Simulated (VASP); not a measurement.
# BSbPd3 (Pm-3m) in VASP: notebook

The runs below take BSbPd3 through single point, with PBE.

Everything below comes from runs of VASP 6.6.1. Logs are shortened: lines on timing, memory, paths and dates and some standing lists are left out, and cuts for length are marked.

## Step 1: The cell of the first run

The structure is cubic, space group Pm-3m (No. 221). The conventional cell has a = 4.181 Å, b = 4.181 Å, c = 4.181 Å, α = 90.00°, β = 90.00°, γ = 90.00°. B (site symmetry m-3m) has 12 Pd at 2.96 Å and 8 Sb at 3.62 Å within 3.9 Å. Within 2.8 Å of Sb (site symmetry m-3m) lie 6 Pd at 2.09 Å. Pd (site symmetry 4/mmm) has 2 Sb at 2.09 Å within 2.8 Å.

## Step 2: Single point, PBE

File INCAR:

```
PREC = Accurate
ENCUT = 500
EDIFF = 1E-6
ISMEAR = 0
SIGMA = 0.1
LREAL = F
LASPH = T
NELM = 120
ALGO = Normal
ISIF = 2
LWAVE = F
LCHARG = F
GGA = PE
NBANDS = 27
GGA_COMPAT = F
```

File KPOINTS:

```
regular mesh
0
Gamma
  4 4 4
```

File POSCAR:

```
BSbPd3
1.0
    4.1806778687      0.0000000000      0.0000000000
    0.0000000000      4.1806778687      0.0000000000
    0.0000000000      0.0000000000      4.1806778687
B Sb Pd
1 1 3
Direct
    0.0000000000      0.0000000000      0.0000000000
    0.5000000000      0.5000000000      0.5000000000
    0.0000000000      0.5000000000      0.5000000000
    0.5000000000      0.0000000000      0.5000000000
    0.5000000000      0.5000000000      0.0000000000
```

Potentials or basis: VASP PAW PBE potentials, release 64 (B, Sb, Pd).

On the command line:

```sh
$ cat potpaw_PBE.64/B/POTCAR potpaw_PBE.64/Sb/POTCAR potpaw_PBE.64/Pd/POTCAR > POTCAR
$ mpirun -np 1 vasp_std > vasp.out
```

OUTCAR:

```text
PREC = Accurate
   ENCUT = 500
   EDIFF = 1E-6
   ISMEAR = 0
   LREAL = F
   LASPH = T
   NELM = 120
   ISIF = 2
   GGA = PE

 ion  position               nearest neighbor table
   1  0.000  0.000  0.000-
   2  0.500  0.500  0.500-   3 2.09   4 2.09   5 2.09   5 2.09   4 2.09   3 2.09
   3  0.000  0.500  0.500-   2 2.09   2 2.09   5 2.96   5 2.96   4 2.96   4 2.96   4 2.96   5 2.96
                             5 2.96   4 2.96
   4  0.500  0.000  0.500-   2 2.09   2 2.09   5 2.96   5 2.96   3 2.96   3 2.96   5 2.96   5 2.96
                             3 2.96   3 2.96
   5  0.500  0.500  0.000-   2 2.09   2 2.09   4 2.96   3 2.96   3 2.96   4 2.96   4 2.96   4 2.96
                             3 2.96   3 2.96

  LATTYP: Found a simple cubic cell.
 ALAT       =     4.1806778687

  Lattice vectors:

 A1 = (   4.1806778687,   0.0000000000,   0.0000000000)
 A2 = (   0.0000000000,   4.1806778687,   0.0000000000)
 A3 = (   0.0000000000,   0.0000000000,   4.1806778687)

Analysis of symmetry for initial positions (statically):
=====================================================================
 Subroutine PRICEL returns:
 Original cell was already a primitive cell.

 Routine SETGRP: Setting up the symmetry group for a
 simple cubic supercell.

 Subroutine GETGRP returns: Found 48 space group operations
 (whereof 48 operations were pure point group operations)
 out of a pool of 48 trial point group operations.

The static configuration has the point symmetry O_h .

Analysis of symmetry for dynamics (positions and initial velocities):
=====================================================================
 Subroutine PRICEL returns:
 Original cell was already a primitive cell.

 Routine SETGRP: Setting up the symmetry group for a
 simple cubic supercell.

 Subroutine GETGRP returns: Found 48 space group operations
 (whereof 48 operations were pure point group operations)
 out of a pool of 48 trial point group operations.

The dynamic configuration has the point symmetry O_h .

 Subroutine INISYM returns: Found 48 space group operations
 (whereof 48 operations are pure point group operations),
 and found     1 'primitive' translations

----------------------------------------------------------------------------------------

                                     Primitive cell

  volume of cell :      73.0702

  direct lattice vectors                    reciprocal lattice vectors
     4.180677869  0.000000000  0.000000000     0.239195660  0.000000000  0.000000000
     0.000000000  4.180677869  0.000000000     0.000000000  0.239195660  0.000000000
     0.000000000  0.000000000  4.180677869     0.000000000  0.000000000  0.239195660

  length of vectors
     4.180677869  4.180677869  4.180677869     0.239195660  0.239195660  0.239195660

  position of ions in fractional coordinates (direct lattice)
     0.000000000  0.000000000  0.000000000
     0.500000000  0.500000000  0.500000000
     0.000000000  0.500000000  0.500000000
     0.500000000  0.000000000  0.500000000
     0.500000000  0.500000000  0.000000000

  ion indices of the primitive-cell ions
   primitive index   ion index
                 1           1
                 2           2
                 3           3
                 4           4
                 5           5

----------------------------------------------------------------------------------------

 KPOINTS: regular mesh

Automatic generation of k-mesh.
 Grid dimensions read from file:
 generate k-points for:    4    4    4

 Generating k-lattice:

  Cartesian coordinates                     Fractional coordinates (reciprocal lattice)
     0.059798915  0.000000000  0.000000000     0.250000000  0.000000000  0.000000000
     0.000000000  0.059798915  0.000000000     0.000000000  0.250000000  0.000000000
     0.000000000  0.000000000  0.059798915     0.000000000  0.000000000  0.250000000

  Length of vectors
     0.059798915  0.059798915  0.059798915

  Shift w.r.t. Gamma in fractional coordinates (k-lattice)
     0.000000000  0.000000000  0.000000000

 Subroutine IBZKPT returns following result:
 ===========================================

 Found     10 irreducible k-points:

 Following reciprocal coordinates:
            Coordinates               Weight
  0.000000  0.000000  0.000000      1.000000
  0.250000  0.000000  0.000000      6.000000
  0.500000  0.000000  0.000000      3.000000
  0.250000  0.250000  0.000000     12.000000
  0.500000  0.250000  0.000000     12.000000
  0.500000  0.500000  0.000000      3.000000
  0.250000  0.250000  0.250000      8.000000
  0.500000  0.250000  0.250000     12.000000
  0.500000  0.500000  0.250000      6.000000
  0.500000  0.500000  0.500000      1.000000
   k-points           NKPTS =     10   k-points in BZ     NKDIM =     10   number of bands    NBANDS=     27
   number of dos      NEDOS =    301   number of ions     NIONS =      5
   total plane-waves  NPLWV =  27000
   dimension x,y,z NGX =    30 NGY =   30 NGZ =   30
   dimension x,y,z NGXF=    60 NGYF=   60 NGZF=   60
   ions per type =               1   1   3
   NGX,Y,Z   is equivalent  to a cutoff of  11.93, 11.93, 11.93 a.u.
   NGXF,Y,Z  is equivalent  to a cutoff of  23.86, 23.86, 23.86 a.u.
 SYSTEM =  unknown system
   PREC   = accura    normal or accurate (medium, high low for compatibility)
   ISTART =      0    job   : 0-new  1-cont  2-samecut
   ICHARG =      2    charge: 1-file 2-atom 10-const
   ISPIN  =      1    spin polarized calculation?
   LNONCOLLINEAR =      F non collinear calculations
   LSORBIT =      F    spin-orbit coupling
   LASPH  =      T    aspherical Exc in radial PAW
   ENCUT  =  500.0 eV  36.75 Ry    6.06 a.u.   7.62  7.62  7.62*2*pi/ulx,y,z
   NELM   =    120;   NELMIN=  2; NELMDL= -5     # of ELM steps
   EDIFF  = 0.1E-05   stopping-criterion for ELM
   LREAL  =      F    real-space projection
   EDIFFG = 0.1E-04   stopping-criterion for IOM
   NSW    =      0    number of steps for IOM
   IBRION =     -1    ionic relax: 0-MD 1-quasi-New 2-CG
   NFREE  =      0    steps in history (QN), initial steepest desc. (CG)
   ISIF   =      2    stress and relaxation
   ISYM   =      2    0-nonsym 1-usesym 2-fastsym
   POTIM  = 0.5000    time-step for ionic-motion
   TEBEG  =    0.0;   TEEND  =   0.0 temperature during run
   PSTRESS=    0.0 pullay stress
   NELECT =      38.0000    total number of electrons
   NUPDOWN=      -1.0000    fix difference up-down
   EMIN   =  10.00;   EMAX   =-10.00  energy-range for DOS
   EFERMI =   0.00;   METHOD = LEGACY
   ISMEAR =     0;   SIGMA  =   0.10  broadening in eV -4-tet -1-fermi 0-gaus
   EFERMI_NEDOS =   21; number of points for ismear=-14 and -15
   IALGO  =     38    algorithm
   IMIX   =      4    mixing-type and parameters
     AMIX     =   0.40;   BMIX     =  1.00
     AMIX_MAG =   1.60;   BMIX_MAG =  1.00
  volume/ion in A,a.u.               =      14.61        98.62
  Fermi-wavevector in a.u.,A,eV,Ry     =   1.316505  2.487835 23.581435  1.733187
  Thomas-Fermi vector in A             =   2.446613
   LORBIT       =      0    0 simple, 1 ext, 2 COOP (PROOUT), +10 PAW based schemes
   GGA     = PE    functional components
   LHFCALC =     F    Hartree Fock is set to
   AEXX    =    0.0000 exact exchange contribution
   IVDW    =     0    specifies the selected vdW correction
   LEPSILON=     F    determine dielectric tensor
   LRPA    =     F    only Hartree local field effects (RPA)
 non-spin polarized calculation
 Gauss-broadening in eV      SIGMA  =   0.10
  energy-cutoff  :      500.00
  volume of cell :       73.07
 maximum number of plane-waves:      1871
   NGX = 15   NGY = 15   NGZ = 15

 number of electron      38.0000005 magnetization

 Free energy of the ion-electron system (eV)
  ---------------------------------------------------
  ext. energy  EPLUGINS =         0.00000000
  ---------------------------------------------------
  free energy    TOTEN  =       -10.17756741 eV

  energy without entropy =      -10.16192570  energy(sigma->0) =      -10.16974655

 E-fermi :  10.1951     XC(G=0): -12.2019

 val. band max:       10.1767544562   @ k =   0.2500   0.2500   0.0000
 cond. band min:      10.2187240095   @ k =   0.0000   0.0000   0.0000
 fundamental gap:      0.0419695533
 Fermi energy:        10.1950802464

 k-point     1 :       0.0000    0.0000    0.0000
  band No.  band energies     occupation
      1      -4.5986      2.00000
      2       2.4349      2.00000
      3       4.3744      2.00000
      4       4.3744      2.00000
      5       4.3744      2.00000
      6       5.9171      2.00000
[... 19 lines left out ...]
     26      19.9312      0.00000
     27      19.9312      0.00000

 k-point     2 :       0.2500    0.0000    0.0000
  band No.  band energies     occupation
      1      -4.1014      2.00000
      2       2.7537      2.00000
      3       4.1636      2.00000
      4       4.3275      2.00000
      5       4.3275      2.00000
      6       4.4391      2.00000
[... 19 lines left out ...]
     26      18.5138      0.00000
     27      19.2816      0.00000

 k-point     3 :       0.5000    0.0000    0.0000
  band No.  band energies     occupation
      1      -3.4005      2.00000
      2       2.0103      2.00000
      3       3.6258      2.00000
      4       4.2705      2.00000
      5       4.2705      2.00000
      6       4.5087      2.00000
[... 19 lines left out ...]
     26      19.6676      0.00000
     27      19.8031      0.00000

 k-point     4 :       0.2500    0.2500    0.0000
  band No.  band energies     occupation
      1      -3.5901      2.00000
      2       3.0154      2.00000
      3       3.3490      2.00000
      4       3.7731      2.00000
      5       3.9125      2.00000
      6       4.8323      2.00000
[... 19 lines left out ...]
     26      18.4627      0.00000
     27      18.5685      0.00000
[... 96 lines left out ...]
      4       3.0989      2.00000
      5       3.7337      2.00000
      6       5.2416      2.00000
[... 19 lines left out ...]
     26      17.2344      0.00000
     27      19.3472      0.00000

 k-point     9 :       0.5000    0.5000    0.2500
  band No.  band energies     occupation
      1      -1.3300      2.00000
      2       1.3392      2.00000
      3       1.3392      2.00000
      4       2.6872      2.00000
      5       3.6982      2.00000
      6       5.3182      2.00000
[... 19 lines left out ...]
     26      17.4403      0.00000
     27      19.6681      0.00000

 k-point    10 :       0.5000    0.5000    0.5000
  band No.  band energies     occupation
      1       0.0392      2.00000
      2       1.1137      2.00000
      3       1.1137      2.00000
      4       1.1137      2.00000
      5       3.4837      2.00000
      6       5.4301      2.00000
[... 19 lines left out ...]
     26      17.4915      0.00000
     27      23.4196      0.00000

------------------------ aborting loop because EDIFF is reached ----------------------------------------

  FORCE on cell =-STRESS in cart. coord.  units (eV):
  Direction    XX          YY          ZZ          XY          YZ          ZX
  --------------------------------------------------------------------------------------
  -------------------------------------------------------------------------------------
  Total       47.5656959     47.5656959     47.5656959     -0.0000000     -0.0000000      0.0000000
  in kB     1042.9519992   1042.9519992   1042.9519992     -0.0000000     -0.0000000      0.0000000
  external PRESSURE =    1042.9519992 kB  Pullay stress =       0.0000000 kB

 VOLUME and BASIS-vectors are now :
 -----------------------------------------------------------------------------
  energy-cutoff  :      500.00
  volume of cell :       73.07
      direct lattice vectors                 reciprocal lattice vectors
     4.180677869  0.000000000  0.000000000     0.239195660  0.000000000  0.000000000
     0.000000000  4.180677869  0.000000000     0.000000000  0.239195660  0.000000000
     0.000000000  0.000000000  4.180677869     0.000000000  0.000000000  0.239195660

 POSITION                                       TOTAL-FORCE (eV/Angst)
 -----------------------------------------------------------------------------------
      0.00000      0.00000      0.00000         0.000000      0.000000      0.000000
      2.09034      2.09034      2.09034         0.000000      0.000000      0.000000
      0.00000      2.09034      2.09034         0.000000      0.000000      0.000000
      2.09034      0.00000      2.09034         0.000000      0.000000      0.000000
      2.09034      2.09034      0.00000         0.000000      0.000000      0.000000
 -----------------------------------------------------------------------------------
    total drift:                                0.000000      0.000000     -0.000000

  FREE ENERGIE OF THE ION-ELECTRON SYSTEM (eV)
  ---------------------------------------------------
  free  energy   TOTEN  =       -10.1775674066 eV

  energy  without entropy=      -10.1619257019  energy(sigma->0) =      -10.16974655
```

Run time: 22 s. Hardware: 1 thread of Intel Xeon 8481C, shared host; peak memory 0.17 GiB.

Results:

- Free energy: -10.1776 eV
- Pressure: 104.3 GPa
- Band gap on the k mesh: zero (bands 19 and 20 overlap by 1.91 eV)

Caveat: the k points lie up to 0.38 Å⁻¹ apart, too coarse for converged energies and pressures of a metal; spin-orbit coupling is left out, which moves the levels of the heavy elements.

## Step 3: Single point, PBE

This run uses another cell than the first one, of 24.32 Å³/atom.

File INCAR:

```
PREC = Accurate
ENCUT = 500
EDIFF = 1E-6
ISMEAR = 0
SIGMA = 0.1
LREAL = False
LASPH = True
NELM = 120
ALGO = Normal
ISIF = 2
LWAVE = False
LCHARG = True
GGA = PE
LELF = True
LVHAR = True
NBANDS = 27
GGA_COMPAT = False
```

File KPOINTS:

```
regular mesh
0
Gamma
  8 8 8
```

Edit POSCAR of step 2 so:

```diff
@@ -2,5 +2,5 @@
 1.0
-    4.1806778687      0.0000000000      0.0000000000
-    0.0000000000      4.1806778687      0.0000000000
-    0.0000000000      0.0000000000      4.1806778687
+    4.9541302213      0.0000000000      0.0000000000
+    0.0000000000      4.9541302213      0.0000000000
+    0.0000000000      0.0000000000      4.9541302213
 B Sb Pd
```

Potentials or basis: VASP PAW PBE potentials, release 64 (B, Sb, Pd).

On the command line:

```sh
$ cat potpaw_PBE.64/B/POTCAR potpaw_PBE.64/Sb/POTCAR potpaw_PBE.64/Pd/POTCAR > POTCAR
$ mpirun -np 1 vasp_std > vasp.out
```

Run time: 63 s. Hardware: 1 thread of Intel Xeon 8481C, shared host; peak memory 0.27 GiB.

Results (log left out):

| Item | Value |
| --- | --- |
| Free energy | -19.9072 eV |
| Pressure | -0.2 GPa |
| Band gap on the k mesh | zero (bands 19 and 20 overlap by 1.01 eV) |

Levels at points of the mesh, in eV from the Fermi level:
| k point | band 17 | band 18 | band 19 | band 20 | band 21 | band 22 |
| --- | --- | --- | --- | --- | --- | --- |
| (0.00, 0.00, 0.00) | -1.09 | -1.09 | -0.80 | -0.56 | 1.76 | 1.76 |
| (0.50, 0.00, 0.00) | -0.88 | -0.33 | 0.41 | 0.41 | 1.63 | 1.84 |
| (0.50, 0.50, 0.00) | -0.88 | -0.31 | -0.31 | 1.51 | 2.26 | 2.74 |
| (0.50, 0.50, 0.50) | -0.81 | 0.06 | 0.06 | 0.06 | 1.00 | 1.00 |

Caveat: spin-orbit coupling is left out, which moves the levels of the heavy elements.

The gap in the log of VASP goes by the Fermi energy; the results here count the filled bands.